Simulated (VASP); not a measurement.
## CF2: single point with PBE

The system is CF2, in a box.

```xyz
3
Lattice="15.0000 0.0000 0.0000 0.0000 15.5000 0.0000 0.0000 0.0000 16.0000" Properties=species:S:1:pos:R:3 pbc="T T T"
C     7.4915    7.7405    7.4633
F     8.5457    7.7714    8.2516
F     6.4628    7.7381    8.2851
```

```json
{
 "Program": "VASP 6.6.1",
 "Task": "single point",
 "Functional": "PBE",
 "Potentials or basis": "VASP PAW PBE potentials, release 64 (C, F)",
 "Cutoff": "520 eV",
 "k mesh": "1 × 1 × 1",
 "Occupations": "gaussian, width 0.005 eV",
 "Spin": "no spin polarisation"
}
```

- Largest force: 0.589 eV/Å
- Gap between the frontier levels: 3.59 eV

Forces in eV/Å, atoms in the order of the input:
```
C   -0.010 -0.010 -0.589
F    0.411  0.012  0.286
F   -0.401 -0.001  0.302
```

Levels at points of the mesh, in eV from the valence-band top:
| k point | band 7 | band 8 | band 9 | band 10 | band 11 | band 12 |
| --- | --- | --- | --- | --- | --- | --- |
| (0.00, 0.00, 0.00) | -4.33 | -3.46 | 0.00 | 3.59 | 7.12 | 7.62 |

Wall time 4.4 min on 1 thread of Intel Xeon 8481C, with other jobs on the host, peak memory 2.2 GiB.
